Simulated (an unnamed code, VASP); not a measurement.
Ni in VASP and in the unnamed code

INCAR

```
ALGO = Normal
EDIFF = 1E-6
ENCUT = 520
GGA = CA
ISIF = 2
ISMEAR = 0
ISPIN = 2
LASPH = True
LCHARG = False
LMAXMIX = 4
LORBIT = 11
LREAL = False
LWAVE = False
MAGMOM = 0.607
NBANDS = 15
NELM = 150
PREC = Accurate
SIGMA = 0.01
```

KPOINTS

```
k-points
0
Gamma
  16 16 16
```

POSCAR

```
Ni
1.0
    0.0000000000      1.7124646296      1.7124646296
    1.7124646296      0.0000000000      1.7124646296
    1.7124646296      1.7124646296      0.0000000000
Ni
1
Direct
    0.0000000000      0.0000000000      0.0000000000
```

Input for the unnamed code:

```yaml
crystal:
  lattice:
    - [0.0, 1.7124646296, 1.7124646296]
    - [1.7124646296, 0.0, 1.7124646296]
    - [1.7124646296, 1.7124646296, 0.0]
  atoms:
    - { symbol: Ni, position: [0.0, 0.0, 0.0], spin: 0.607 }
hamiltonian:
  xc: lda
  pseudopotentials:
    kind: paw
    paw:
      Ni: "pseudopotentials/Ni.paw"
basis:
  ecutwfc: 420
  fft_grid_basis: typed
kpoints:
  mp_grid: { grid: [16, 16, 16], shift: [0, 0, 0] }
magnetization:
  spin_polarized: true
scf:
  occupations: { method: gaussian, width: 0.01 }
  lower_state_search: "off"
output:
  stress: true
  write_density: true
  write_potential: true
  elf: true
  volumetric_format: npy
```

Alike in both runs: task single point; functional LDA; k mesh 16 × 16 × 16; occupations gaussian, width 0.01 eV; collinear spin.

|  | VASP | unnamed code |
| --- | --- | --- |
| version | VASP 6.6.1 | unnamed code |
| potentials or method | VASP PAW LDA potentials, release 64 (Ni), cutoff 520 eV | plane waves (420 eV) with PAW, scalar-relativistic |
| valence electrons in the cell | 10 | 18 |

VASP gave:

| Property | Result |
| --- | --- |
| pressure (GPa) | -0.7 |
| net moment per atom (μB) | 0.57 |
| size of the moment on the site where the two differ most (μB) | 0.57 |

Problem. Which values does the unnamed code return?

Solution. Pressure (GPa): -0.6; net moment per atom (μB): 0.57; size of the moment on the site where the two differ most (μB): 0.59.

LDA's correlation is that of Perdew and Zunger in VASP and of Perdew and Wang (1992) in the unnamed code. Site moments also hang on the region over which each program counts them. VASP's potentials hold 10 valence electrons a cell and the unnamed code's 18, so a difference there can come from the potentials and not from the codes.

Time and hardware:

- unnamed code: 2.3 s of wall time on 2 threads of an Arm Neoverse V2, started by `dft run input.yaml --threads 2 --pin off --max-ram 5120MiB --backend cpu --events-out ev --progress --plain --runs-dir out`.

Each time is that of a single run on a host shared with other jobs, which can slow it. A run may also have computed things that aren't shown. The unnamed code was a development build.
